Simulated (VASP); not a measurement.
# TaS2 in VASP: single point with PBE+D3(BJ)

Aim: the single point of TaS2 with PBE+D3(BJ).

Everything below comes from runs of VASP 6.6.1. Logs are shortened: lines on timing, memory, paths and dates and some standing lists are left out, and cuts for length are marked.

## Step 1: The cell of the first run

The cell holds a slab with vacuum, 3 atoms: a = 3.206 Å, b = 3.206 Å, c = 21.320 Å, α = 90.00°, β = 90.00°, γ = 120.00°.

## Step 2: Single point, PBE+D3(BJ)

File INCAR:

```
PREC = Accurate
ENCUT = 400
EDIFF = 1E-6
ISMEAR = 0
SIGMA = 0.04
LREAL = F
LASPH = T
NELM = 120
ALGO = Normal
ISIF = 2
LWAVE = F
LCHARG = F
LDIPOL = T
IDIPOL = 3
DIPOL = 0.5 0.5 0.426
GGA = PE
IVDW = 12
NBANDS = 18
GGA_COMPAT = F
NELMDL = -8
```

File KPOINTS:

```
Automatic mesh
0
Gamma
  12 12 1
```

File POSCAR:

```
TaS2
1.0
    3.2056406518      0.0000000000      0.0000000000
   -1.6028203259      2.7761662399      0.0000000000
    0.0000000000      0.0000000000     21.3200000000
S Ta
2 1
Direct
    0.6666666667      0.3333333333      0.3511267802
    0.6666666667      0.3333333333      0.5012502474
    0.3333333333      0.6666666667      0.4263169988
```

Potentials or basis: VASP PAW PBE potentials, release 64 (S, Ta_pv).

The run is started by

```
cat potpaw_PBE.64/S/POTCAR potpaw_PBE.64/Ta_pv/POTCAR > POTCAR
mpirun -np 1 vasp_std > vasp.out
```

OUTCAR:

```text
PREC = Accurate
   ENCUT = 400
   EDIFF = 1E-6
   ISMEAR = 0
   LREAL = F
   LASPH = T
   NELM = 120
   ISIF = 2
   GGA = PE
   IVDW = 12
   NELMDL = -8
 IVDW          = 12

 ion  position               nearest neighbor table
   1  0.667  0.333  0.351-   3 2.45   3 2.45   3 2.45
   2  0.667  0.333  0.501-   3 2.44   3 2.44   3 2.44
   3  0.333  0.667  0.426-   2 2.44   2 2.44   2 2.44   1 2.45   1 2.45   1 2.45

  LATTYP: Found a hexagonal cell.
 ALAT       =     3.2056406518
 C/A-ratio  =     6.6507766515

  Lattice vectors:

 A1 = (   3.2056406518,   0.0000000000,   0.0000000000)
 A2 = (  -1.6028203259,   2.7761662399,   0.0000000000)
 A3 = (   0.0000000000,   0.0000000000,  21.3200000000)

Analysis of symmetry for initial positions (statically):
=====================================================================
 Subroutine PRICEL returns:
 Original cell was already a primitive cell.

 Routine SETGRP: Setting up the symmetry group for a
 hexagonal supercell.

 Subroutine GETGRP returns: Found  6 space group operations
 (whereof  6 operations were pure point group operations)
 out of a pool of 24 trial point group operations.

The static configuration has the point symmetry C_3v.

Analysis of symmetry for dynamics (positions and initial velocities):
=====================================================================
 Subroutine PRICEL returns:
 Original cell was already a primitive cell.

 Routine SETGRP: Setting up the symmetry group for a
 hexagonal supercell.

 Subroutine GETGRP returns: Found  6 space group operations
 (whereof  6 operations were pure point group operations)
 out of a pool of 24 trial point group operations.

The dynamic configuration has the point symmetry C_3v.

 Subroutine INISYM returns: Found  6 space group operations
 (whereof  6 operations are pure point group operations),
 and found     1 'primitive' translations

----------------------------------------------------------------------------------------

                                     Primitive cell

  volume of cell :     189.7350

  direct lattice vectors                    reciprocal lattice vectors
     3.205640652  0.000000000  0.000000000     0.311950124  0.180104488  0.000000000
    -1.602820326  2.776166240  0.000000000     0.000000000  0.360208977  0.000000000
     0.000000000  0.000000000 21.320000000     0.000000000  0.000000000  0.046904315

  length of vectors
     3.205640652  3.205640652 21.320000000     0.360208977  0.360208977  0.046904315

  position of ions in fractional coordinates (direct lattice)
     0.666666667  0.333333333  0.351126780
     0.666666667  0.333333333  0.501250247
     0.333333333  0.666666667  0.426316999

  ion indices of the primitive-cell ions
   primitive index   ion index
                 1           1
                 2           2
                 3           3

----------------------------------------------------------------------------------------

 KPOINTS: Automatic mesh

Automatic generation of k-mesh.
 Grid dimensions read from file:
 generate k-points for:   12   12    1

 Generating k-lattice:

  Cartesian coordinates                     Fractional coordinates (reciprocal lattice)
     0.025995844  0.015008707  0.000000000     0.083333333  0.000000000  0.000000000
     0.000000000  0.030017415  0.000000000     0.000000000  0.083333333  0.000000000
     0.000000000  0.000000000  0.046904315     0.000000000  0.000000000  1.000000000

  Length of vectors
     0.030017415  0.030017415  0.046904315

  Shift w.r.t. Gamma in fractional coordinates (k-lattice)
     0.000000000  0.000000000  0.000000000

 Subroutine IBZKPT returns following result:
 ===========================================

 Found     19 irreducible k-points:

 Following reciprocal coordinates:
            Coordinates               Weight
  0.000000  0.000000  0.000000      1.000000
  0.083333  0.000000  0.000000      6.000000
  0.166667  0.000000  0.000000      6.000000
  0.250000  0.000000  0.000000      6.000000
  0.333333  0.000000  0.000000      6.000000
  0.416667  0.000000  0.000000      6.000000
[... 11 lines left out ...]
  0.333333  0.250000  0.000000     12.000000
  0.333333  0.333333  0.000000      2.000000
   k-points           NKPTS =     19   k-points in BZ     NKDIM =     19   number of bands    NBANDS=     18
   number of dos      NEDOS =    301   number of ions     NIONS =      3
   total plane-waves  NPLWV =  80640
   dimension x,y,z NGX =    24 NGY =   24 NGZ =  140
   dimension x,y,z NGXF=    48 NGYF=   48 NGZF=  280
   ions per type =               2   1
   NGX,Y,Z   is equivalent  to a cutoff of  12.45, 12.45, 10.92 a.u.
   NGXF,Y,Z  is equivalent  to a cutoff of  24.89, 24.89, 21.83 a.u.
 SYSTEM =  unknown system
   PREC   = accura    normal or accurate (medium, high low for compatibility)
   ISTART =      0    job   : 0-new  1-cont  2-samecut
   ICHARG =      2    charge: 1-file 2-atom 10-const
   ISPIN  =      1    spin polarized calculation?
   LNONCOLLINEAR =      F non collinear calculations
   LSORBIT =      F    spin-orbit coupling
   LASPH  =      T    aspherical Exc in radial PAW
   ENCUT  =  400.0 eV  29.40 Ry    5.42 a.u.   5.23  5.23 34.77*2*pi/ulx,y,z
   NELM   =    120;   NELMIN=  2; NELMDL= -8     # of ELM steps
   EDIFF  = 0.1E-05   stopping-criterion for ELM
   LREAL  =      F    real-space projection
   EDIFFG = 0.1E-04   stopping-criterion for IOM
   NSW    =      0    number of steps for IOM
   IBRION =     -1    ionic relax: 0-MD 1-quasi-New 2-CG
   NFREE  =      0    steps in history (QN), initial steepest desc. (CG)
   ISIF   =      2    stress and relaxation
   ISYM   =      2    0-nonsym 1-usesym 2-fastsym
   POTIM  = 0.5000    time-step for ionic-motion
   TEBEG  =    0.0;   TEEND  =   0.0 temperature during run
   PSTRESS=    0.0 pullay stress
   NELECT =      23.0000    total number of electrons
   NUPDOWN=      -1.0000    fix difference up-down
   EMIN   =  10.00;   EMAX   =-10.00  energy-range for DOS
   EFERMI =   0.00;   METHOD = LEGACY
   ISMEAR =     0;   SIGMA  =   0.04  broadening in eV -4-tet -1-fermi 0-gaus
   EFERMI_NEDOS =   21; number of points for ismear=-14 and -15
   IALGO  =     38    algorithm
   IMIX   =      4    mixing-type and parameters
     AMIX     =   0.40;   BMIX     =  1.00
     AMIX_MAG =   1.60;   BMIX_MAG =  1.00
  volume/ion in A,a.u.               =      63.25       426.80
  Fermi-wavevector in a.u.,A,eV,Ry     =   0.810217  1.531089  8.931577  0.656452
  Thomas-Fermi vector in A             =   1.919352
   LORBIT       =      0    0 simple, 1 ext, 2 COOP (PROOUT), +10 PAW based schemes
   GGA     = PE    functional components
   LHFCALC =     F    Hartree Fock is set to
   AEXX    =    0.0000 exact exchange contribution
   IVDW    =    12    specifies the selected vdW correction
   LEPSILON=     F    determine dielectric tensor
   LRPA    =     F    only Hartree local field effects (RPA)
 non-spin polarized calculation
 Gauss-broadening in eV      SIGMA  =   0.04
  energy-cutoff  :      400.00
  volume of cell :      189.74
 maximum number of plane-waves:      3471
 NGX is ok and might be reduce to    24
   NGX = 11   NGY = 11   NGZ = 69

 dipolmoment           0.000000      0.000000      0.000611 electrons x Angstroem

 number of electron      23.0000003 magnetization

 dipolmoment           0.000000      0.000000     -0.000651 electrons x Angstroem

 Free energy of the ion-electron system (eV)
  ---------------------------------------------------
  ext. energy  EPLUGINS =         0.00000000
  ---------------------------------------------------
  free energy    TOTEN  =       -23.04811852 eV

  energy without entropy =      -23.04603249  energy(sigma->0) =      -23.04707551

 E-fermi :  -2.6651     XC(G=0):  -3.5924

 val. band max:       -2.6982613497   @ k =   0.1667   0.1667   0.0000
 cond. band min:      -2.5092780498   @ k =   0.3333   0.1667   0.0000
 fundamental gap:      0.1889832999
 Fermi energy:        -2.6651060458

 k-point     1 :       0.0000    0.0000    0.0000
  band No.  band energies     occupation
      1     -36.9312      2.00000
      2     -36.7250      2.00000
      3     -36.7250      2.00000
      4     -16.8949      2.00000
      5     -15.3438      2.00000
      6      -8.5322      2.00000
[... 10 lines left out ...]
     17       2.5519      0.00000
     18       2.8970      0.00000

 k-point     2 :       0.0833    0.0000    0.0000
  band No.  band energies     occupation
      1     -36.9254      2.00000
      2     -36.7558      2.00000
      3     -36.7319      2.00000
      4     -16.7806      2.00000
      5     -15.3050      2.00000
      6      -8.3916      2.00000
[... 10 lines left out ...]
     17       2.8521      0.00000
     18       3.0386      0.00000

 k-point     3 :       0.1667    0.0000    0.0000
  band No.  band energies     occupation
      1     -36.9093      2.00000
      2     -36.8391      2.00000
      3     -36.7509      2.00000
      4     -16.4565      2.00000
      5     -15.1947      2.00000
      6      -8.0102      2.00000
[... 10 lines left out ...]
     17       3.3312      0.00000
     18       3.4402      0.00000

 k-point     4 :       0.2500    0.0000    0.0000
  band No.  band energies     occupation
      1     -36.9509      2.00000
      2     -36.8872      2.00000
      3     -36.7767      2.00000
      4     -15.9785      2.00000
      5     -15.0330      2.00000
      6      -7.5955      2.00000
[... 10 lines left out ...]
     17       3.9086      0.00000
     18       4.0497      0.00000

 k-point     5 :       0.3333    0.0000    0.0000
  band No.  band energies     occupation
      1     -37.0603      2.00000
      2     -36.8650      2.00000
      3     -36.8024      2.00000
      4     -15.4427      2.00000
      5     -14.8557      2.00000
      6      -7.8550      2.00000
[... 10 lines left out ...]
     17       4.3241      0.00000
     18       4.7326      0.00000

 k-point     6 :       0.4167    0.0000    0.0000
  band No.  band energies     occupation
      1     -37.1390      2.00000
      2     -36.8488      2.00000
      3     -36.8210      2.00000
      4     -14.9950      2.00000
      5     -14.7134      2.00000
      6      -8.3801      2.00000
[... 10 lines left out ...]
     17       3.7817      0.00000
     18       5.2014      0.00000

 k-point     7 :       0.5000    0.0000    0.0000
  band No.  band energies     occupation
      1     -37.1675      2.00000
      2     -36.8428      2.00000
      3     -36.8279      2.00000
      4     -14.8145      2.00000
      5     -14.6579      2.00000
      6      -8.5956      2.00000
[... 10 lines left out ...]
     17       3.2244      0.00000
     18       5.3893      0.00000

 k-point     8 :       0.0833    0.0833    0.0000
  band No.  band energies     occupation
      1     -36.9144      2.00000
      2     -36.8113      2.00000
      3     -36.7465      2.00000
      4     -16.5613      2.00000
      5     -15.2303      2.00000
      6      -8.1274      2.00000
[... 10 lines left out ...]
     17       3.2020      0.00000
     18       3.3117      0.00000
[... 124 lines left out ...]
     17       4.9527      0.00000
     18       5.2413      0.00000

 k-point    15 :       0.3333    0.1667    0.0000
  band No.  band energies     occupation
      1     -37.1125      2.00000
      2     -36.8858      2.00000
      3     -36.8428      2.00000
      4     -14.8340      2.00000
      5     -14.6400      2.00000
      6      -8.0423      2.00000
[... 10 lines left out ...]
     17       4.1898      0.00000
     18       5.7587      0.00000

 k-point    16 :       0.4167    0.1667    0.0000
  band No.  band energies     occupation
      1     -37.1315      2.00000
      2     -36.8978      2.00000
      3     -36.8377      2.00000
      4     -14.6756      2.00000
      5     -14.5862      2.00000
      6      -8.1841      2.00000
[... 10 lines left out ...]
     17       3.6304      0.00000
     18       6.2641      0.00000

 k-point    17 :       0.2500    0.2500    0.0000
  band No.  band energies     occupation
      1     -37.0864      2.00000
      2     -36.9129      2.00000
      3     -36.8429      2.00000
      4     -14.8403      2.00000
      5     -14.6340      2.00000
      6      -7.7773      2.00000
[... 10 lines left out ...]
     17       4.7069      0.00000
     18       5.6623      0.00000

 k-point    18 :       0.3333    0.2500    0.0000
  band No.  band energies     occupation
      1     -37.0914      2.00000
      2     -36.9575      2.00000
      3     -36.8347      2.00000
      4     -14.5957      2.00000
      5     -14.5418      2.00000
      6      -7.7595      2.00000
[... 10 lines left out ...]
     17       4.2385      0.00000
     18       5.5917      0.00000

 k-point    19 :       0.3333    0.3333    0.0000
  band No.  band energies     occupation
      1     -37.0565      2.00000
      2     -37.0110      2.00000
      3     -36.8317      2.00000
      4     -14.5152      2.00000
      5     -14.4940      2.00000
      6      -7.8239      2.00000
[... 10 lines left out ...]
     17       4.4508      0.00000
     18       5.0902      0.00000

------------------------ aborting loop because EDIFF is reached ----------------------------------------

 vacuum level on the upper side and lower side of the slab       (xc-potential included)        -0.227        -0.215

 Edisp (eV)   -0.92206

 E8    (eV) :    -0.4205

  FORCE on cell =-STRESS in cart. coord.  units (eV):
  Direction    XX          YY          ZZ          XY          YZ          ZX
  --------------------------------------------------------------------------------------
  -------------------------------------------------------------------------------------
  Total       3.31900     3.31900     0.06165    -0.00000     0.00000    -0.00000
  in kB      28.02662    28.02662     0.52062    -0.00000     0.00000    -0.00000
  external pressure =       18.86 kB  Pullay stress =        0.00 kB

 VOLUME and BASIS-vectors are now :
 -----------------------------------------------------------------------------
  energy-cutoff  :      400.00
  volume of cell :      189.74
      direct lattice vectors                 reciprocal lattice vectors
     3.205640652  0.000000000  0.000000000     0.311950124  0.180104488  0.000000000
    -1.602820326  2.776166240  0.000000000     0.000000000  0.360208977  0.000000000
     0.000000000  0.000000000 21.320000000     0.000000000  0.000000000  0.046904315

 POSITION                                       TOTAL-FORCE (eV/Angst)
 -----------------------------------------------------------------------------------
      1.60282      0.92539      7.48602        -0.000000      0.000000      0.007161
      1.60282      0.92539     10.68666        -0.000000      0.000000      0.065459
     -0.00000      1.85078      9.08908         0.000000     -0.000000     -0.072620
 -----------------------------------------------------------------------------------
    total drift:                               -0.000000      0.000000     -0.000644

  FREE ENERGIE OF THE ION-ELECTRON SYSTEM (eV)
  ---------------------------------------------------
  free  energy   TOTEN  =       -23.9701762514 eV

  energy  without entropy=      -23.9680902167  energy(sigma->0) =      -23.96913323

 vacuum level on the upper side and lower side of the slab         2.974         2.987
```

It took 62 s on 1 thread of Intel Xeon 6975P-C (Granite Rapids), shared host; peak memory 0.26 GiB.

What came out:

* Free energy: -23.9702 eV
* Largest force: 0.073 eV/Å
* Band gap on the k mesh: zero (an odd number of electrons rules out a gap without spin polarisation)
* Dispersion energy per atom: -0.307 eV

Forces in eV/Å, atoms in the order of the input:
```
S    0.000  0.000  0.007
S    0.000  0.000  0.065
Ta   0.000  0.000 -0.073
```

Caveat: spin-orbit coupling is left out, which moves the levels of the heavy elements.
